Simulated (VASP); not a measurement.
# PbW2 (Cmmm) in VASP: single point with PBE

Aim: the single point of PbW2 with PBE.

Program: VASP 6.6.1. These are calculated values, not measurements. Logs are shortened: lines on timing, memory, paths and dates and some standing lists are left out, and cuts for length are marked.

## (1) The cell of the first run

It takes space group Cmmm (No. 65, orthorhombic). The conventional cell has a = 5.088 Å, b = 9.600 Å, c = 2.825 Å, α = 90.00°, β = 90.00°, γ = 90.00°. Within 3.7 Å of Pb (site symmetry mmm) lie 2 Pb at 2.82 Å and 8 W at 3.06 Å. W (site symmetry 2/m) has 4 W at 2.54 to 2.82 Å and 4 Pb at 3.06 Å within 3.4 Å.

The cell was generated, and may not be a known phase.

## (2) Single point, PBE

Contents of INCAR:

```
PREC = Accurate
ENCUT = 500
EDIFF = 1E-6
ISMEAR = 0
SIGMA = 0.2
LREAL = False
LASPH = True
NELM = 120
ALGO = Normal
ISIF = 2
LWAVE = False
LCHARG = False
GGA = PE
NBANDS = 28
GGA_COMPAT = False
```

Contents of KPOINTS:

```
Automatic mesh
0
Gamma
  4 4 7
```

Contents of POSCAR:

```
PbW2
1.0
    2.5438768267     -4.7998338421      0.0000000000
    2.5438768267      4.7998338421      0.0000000000
    0.0000000000      0.0000000000      2.8249447708
Pb W
1 2
Direct
    0.0000000000      0.0000000000      0.0000000000
    0.0000000000      0.5000000000      0.5000000000
    0.5000000000      0.0000000000      0.5000000000
```

Potentials or basis: VASP PAW PBE potentials, release 64 (Pb_d, W_sv).

The run is started by

```console
> cat potpaw_PBE.64/Pb_d/POTCAR potpaw_PBE.64/W_sv/POTCAR > POTCAR
> mpirun -np 1 vasp_std > vasp.out
```

OUTCAR:

```text
PREC = Accurate
   ENCUT = 500
   EDIFF = 1E-6
   ISMEAR = 0
   LREAL = False
   LASPH = True
   NELM = 120
   ISIF = 2
   GGA = PE

 ion  position               nearest neighbor table
   1  0.000  0.000  0.000-   2 3.06   3 3.06   2 3.06   3 3.06   2 3.06   2 3.06   3 3.06   3 3.06

   2  0.000  0.500  0.500-   3 2.54   3 2.54   1 3.06   1 3.06   1 3.06   1 3.06
   3  0.500  0.000  0.500-   2 2.54   2 2.54   1 3.06   1 3.06   1 3.06   1 3.06

  LATTYP: Found a base centered orthorhombic cell.
 ALAT       =     5.0877536534
 B/A-ratio  =     1.8868184936
 C/A-ratio  =     0.5552440160

  Lattice vectors:

 A1 = (   2.5438768267,  -4.7998338421,   0.0000000000)
 A2 = (   2.5438768267,   4.7998338421,   0.0000000000)
 A3 = (   0.0000000000,   0.0000000000,   2.8249447708)

Analysis of symmetry for initial positions (statically):
=====================================================================
 Subroutine PRICEL returns:
 Original cell was already a primitive cell.

 Routine SETGRP: Setting up the symmetry group for a
 base centered orthorhombic supercell.

 Subroutine GETGRP returns: Found  8 space group operations
 (whereof  8 operations were pure point group operations)
 out of a pool of  8 trial point group operations.

The static configuration has the point symmetry D_2h.

Analysis of symmetry for dynamics (positions and initial velocities):
=====================================================================
 Subroutine PRICEL returns:
 Original cell was already a primitive cell.

 Routine SETGRP: Setting up the symmetry group for a
 base centered orthorhombic supercell.

 Subroutine GETGRP returns: Found  8 space group operations
 (whereof  8 operations were pure point group operations)
 out of a pool of  8 trial point group operations.

The dynamic configuration has the point symmetry D_2h.

 Subroutine INISYM returns: Found  8 space group operations
 (whereof  8 operations are pure point group operations),
 and found     1 'primitive' translations

----------------------------------------------------------------------------------------

                                     Primitive cell

  volume of cell :      68.9862

  direct lattice vectors                    reciprocal lattice vectors
     2.543876827 -4.799833842  0.000000000     0.196550397 -0.104170273  0.000000000
     2.543876827  4.799833842  0.000000000     0.196550397  0.104170273  0.000000000
     0.000000000  0.000000000  2.824944771     0.000000000  0.000000000  0.353989221

  length of vectors
     5.432284439  5.432284439  2.824944771     0.222448880  0.222448880  0.353989221

  position of ions in fractional coordinates (direct lattice)
     0.000000000  0.000000000  0.000000000
     0.000000000  0.500000000  0.500000000
     0.500000000  0.000000000  0.500000000

  ion indices of the primitive-cell ions
   primitive index   ion index
                 1           1
                 2           2
                 3           3

----------------------------------------------------------------------------------------

 KPOINTS: Automatic mesh

Automatic generation of k-mesh.
 Grid dimensions read from file:
 generate k-points for:    4    4    7

 Generating k-lattice:

  Cartesian coordinates                     Fractional coordinates (reciprocal lattice)
     0.049137599 -0.026042568  0.000000000     0.250000000  0.000000000  0.000000000
     0.049137599  0.026042568  0.000000000     0.000000000  0.250000000  0.000000000
     0.000000000  0.000000000  0.050569889     0.000000000  0.000000000  0.142857143

  Length of vectors
     0.055612220  0.055612220  0.050569889

  Shift w.r.t. Gamma in fractional coordinates (k-lattice)
     0.000000000  0.000000000  0.000000000

 Subroutine IBZKPT returns following result:
 ===========================================

 Found     28 irreducible k-points:

 Following reciprocal coordinates:
            Coordinates               Weight
  0.000000  0.000000  0.000000      1.000000
  0.250000 -0.000000  0.000000      4.000000
  0.500000 -0.000000  0.000000      2.000000
  0.250000  0.250000  0.000000      2.000000
  0.500000  0.250000  0.000000      4.000000
 -0.250000  0.250000  0.000000      2.000000
[... 16 lines left out ...]
  0.250000 -0.000000  0.428571      8.000000
  0.500000 -0.000000  0.428571      4.000000
 [... further k-points ...]
   k-points           NKPTS =     28   k-points in BZ     NKDIM =     28   number of bands    NBANDS=     28
   number of dos      NEDOS =    301   number of ions     NIONS =      3
   total plane-waves  NPLWV =  38400
   dimension x,y,z NGX =    40 NGY =   40 NGZ =   24
   dimension x,y,z NGXF=    80 NGYF=   80 NGZF=   48
   ions per type =               1   2
   NGX,Y,Z   is equivalent  to a cutoff of  12.24, 12.24, 14.12 a.u.
   NGXF,Y,Z  is equivalent  to a cutoff of  24.48, 24.48, 28.25 a.u.
 SYSTEM =  unknown system
   PREC   = accura    normal or accurate (medium, high low for compatibility)
   ISTART =      0    job   : 0-new  1-cont  2-samecut
   ICHARG =      2    charge: 1-file 2-atom 10-const
   ISPIN  =      1    spin polarized calculation?
   LNONCOLLINEAR =      F non collinear calculations
   LSORBIT =      F    spin-orbit coupling
   LASPH  =      T    aspherical Exc in radial PAW
   ENCUT  =  500.0 eV  36.75 Ry    6.06 a.u.   9.90  9.90  5.15*2*pi/ulx,y,z
   NELM   =    120;   NELMIN=  2; NELMDL= -5     # of ELM steps
   EDIFF  = 0.1E-05   stopping-criterion for ELM
   LREAL  =      F    real-space projection
[... 7 lines left out ...]
   TEBEG  =    0.0;   TEEND  =   0.0 temperature during run
   PSTRESS=    0.0 pullay stress
   NELECT =      42.0000    total number of electrons
   NUPDOWN=      -1.0000    fix difference up-down
   EMIN   =  10.00;   EMAX   =-10.00  energy-range for DOS
   EFERMI =   0.00;   METHOD = LEGACY
   ISMEAR =     0;   SIGMA  =   0.20  broadening in eV -4-tet -1-fermi 0-gaus
   EFERMI_NEDOS =   21; number of points for ismear=-14 and -15
   IALGO  =     38    algorithm
   IMIX   =      4    mixing-type and parameters
     AMIX     =   0.40;   BMIX     =  1.00
     AMIX_MAG =   1.60;   BMIX_MAG =  1.00
  volume/ion in A,a.u.               =      23.00       155.18
  Fermi-wavevector in a.u.,A,eV,Ry     =   1.387513  2.622020 26.193846  1.925193
  Thomas-Fermi vector in A             =   2.511727
   LORBIT       =      0    0 simple, 1 ext, 2 COOP (PROOUT), +10 PAW based schemes
   GGA     = PE    functional components
   LHFCALC =     F    Hartree Fock is set to
   AEXX    =    0.0000 exact exchange contribution
   IVDW    =     0    specifies the selected vdW correction
   LEPSILON=     F    determine dielectric tensor
   LRPA    =     F    only Hartree local field effects (RPA)
 non-spin polarized calculation
 Gauss-broadening in eV      SIGMA  =   0.20
  energy-cutoff  :      500.00
  volume of cell :       68.99
 maximum number of plane-waves:      1768
   NGX = 19   NGY = 19   NGZ = 11

 number of electron      42.0000004 magnetization

 Free energy of the ion-electron system (eV)
  ---------------------------------------------------
  ext. energy  EPLUGINS =         0.00000000
  ---------------------------------------------------
  free energy    TOTEN  =       -24.36725361 eV

  energy without entropy =      -24.29930716  energy(sigma->0) =      -24.33328038

 E-fermi :   7.9838     XC(G=0): -11.2893

 val. band max:        7.9787451251   @ k =   0.5000   0.5000   0.2857
 cond. band min:       8.0287893408   @ k =   0.5000  -0.0000   0.2857
 fundamental gap:      0.0500442157
 Fermi energy:         7.9837914701

 k-point     1 :       0.0000    0.0000    0.0000
  band No.  band energies     occupation
      1     -66.1223      2.00000
      2     -65.9801      2.00000
      3     -31.0800      2.00000
      4     -30.4518      2.00000
      5     -30.2779      2.00000
      6     -30.0196      2.00000
[... 20 lines left out ...]
     27      11.2584      0.00000
     28      12.6860      0.00000

 k-point     2 :       0.2500   -0.0000    0.0000
  band No.  band energies     occupation
      1     -66.1016      2.00000
      2     -66.0010      2.00000
      3     -30.8620      2.00000
      4     -30.4168      2.00000
      5     -30.3117      2.00000
      6     -29.9950      2.00000
[... 20 lines left out ...]
     27      11.6451      0.00000
     28      11.7687      0.00000

 k-point     3 :       0.5000   -0.0000    0.0000
  band No.  band energies     occupation
      1     -66.0515      2.00000
      2     -66.0515      2.00000
      3     -30.4293      2.00000
      4     -30.4272      2.00000
      5     -30.2143      2.00000
      6     -30.2142      2.00000
[... 20 lines left out ...]
     27      10.1288      0.00000
     28      14.8393      0.00000

 k-point     4 :       0.2500    0.2500    0.0000
  band No.  band energies     occupation
      1     -66.0515      2.00000
      2     -66.0515      2.00000
      3     -30.4293      2.00000
      4     -30.4273      2.00000
      5     -30.2144      2.00000
      6     -30.2141      2.00000
[... 20 lines left out ...]
     27      11.5051      0.00000
     28      11.6944      0.00000

 k-point     5 :       0.5000    0.2500    0.0000
  band No.  band energies     occupation
      1     -66.1016      2.00000
      2     -66.0010      2.00000
      3     -30.8629      2.00000
      4     -30.4185      2.00000
      5     -30.3113      2.00000
      6     -29.9951      2.00000
[... 20 lines left out ...]
     27      11.6742      0.00000
     28      13.6072      0.00000

 k-point     6 :      -0.2500    0.2500    0.0000
  band No.  band energies     occupation
      1     -66.1223      2.00000
      2     -65.9800      2.00000
      3     -31.0807      2.00000
      4     -30.4533      2.00000
      5     -30.2778      2.00000
      6     -30.0197      2.00000
[... 463 lines left out ...]
      5     -30.4084      2.00000
      6     -30.2381      2.00000
[... 20 lines left out ...]
     27      11.6504      0.00000
     28      13.3359      0.00000

 k-point    22 :       0.0000    0.0000    0.4286
  band No.  band energies     occupation
      1     -66.0839      2.00000
      2     -65.9430      2.00000
      3     -30.9968      2.00000
      4     -30.6634      2.00000
      5     -30.4460      2.00000
      6     -30.3821      2.00000
[... 20 lines left out ...]
     27      12.4696      0.00000
     28      12.6809      0.00000

 k-point    23 :       0.2500   -0.0000    0.4286
  band No.  band energies     occupation
      1     -66.0634      2.00000
      2     -65.9638      2.00000
      3     -30.7826      2.00000
      4     -30.6320      2.00000
      5     -30.4782      2.00000
      6     -30.3477      2.00000
[... 20 lines left out ...]
     27      12.2090      0.00000
     28      12.8931      0.00000

 k-point    24 :       0.5000   -0.0000    0.4286
  band No.  band energies     occupation
      1     -66.0138      2.00000
      2     -66.0138      2.00000
      3     -30.5560      2.00000
      4     -30.5554      2.00000
      5     -30.3592      2.00000
      6     -30.3584      2.00000
[... 20 lines left out ...]
     27      12.2599      0.00000
     28      12.8757      0.00000

 [... further k-points ...]
[... 5 lines left out ...]
  --------------------------------------------------------------------------------------
  -------------------------------------------------------------------------------------
  Total        0.0993309      0.3312105      0.0598911      0.0000000      0.0000000      0.0000000
  in kB        2.3069211      7.6922328      1.3909463      0.0000000      0.0000000      0.0000000
  external PRESSURE =       3.7967001 kB  Pullay stress =       0.0000000 kB

 VOLUME and BASIS-vectors are now :
 -----------------------------------------------------------------------------
  energy-cutoff  :      500.00
  volume of cell :       68.99
      direct lattice vectors                 reciprocal lattice vectors
     2.543876827 -4.799833842  0.000000000     0.196550397 -0.104170273  0.000000000
     2.543876827  4.799833842  0.000000000     0.196550397  0.104170273  0.000000000
     0.000000000  0.000000000  2.824944771     0.000000000  0.000000000  0.353989221

 POSITION                                       TOTAL-FORCE (eV/Angst)
 -----------------------------------------------------------------------------------
      0.00000      0.00000      0.00000        -0.000000      0.000000      0.000000
      1.27194      2.39992      1.41247        -0.000000     -0.000000      0.000000
      1.27194     -2.39992      1.41247         0.000000      0.000000      0.000000
 -----------------------------------------------------------------------------------
    total drift:                               -0.000000      0.000000     -0.000000

  FREE ENERGIE OF THE ION-ELECTRON SYSTEM (eV)
  ---------------------------------------------------
  free  energy   TOTEN  =       -24.3672536106 eV

  energy  without entropy=      -24.2993071566  energy(sigma->0) =      -24.33328038
```

It took 42 s on 1 thread of Intel Xeon 8481C, shared host; peak memory 0.22 GiB.

What came out:

- Free energy: -24.3673 eV
- Pressure: 0.4 GPa
- Band gap on the k mesh: zero (bands 21 and 22 overlap by 1.03 eV)

Caveat: spin-orbit coupling is left out, which moves the levels of the heavy elements.

The gap in the log of VASP goes by the Fermi energy; the results here count the filled bands.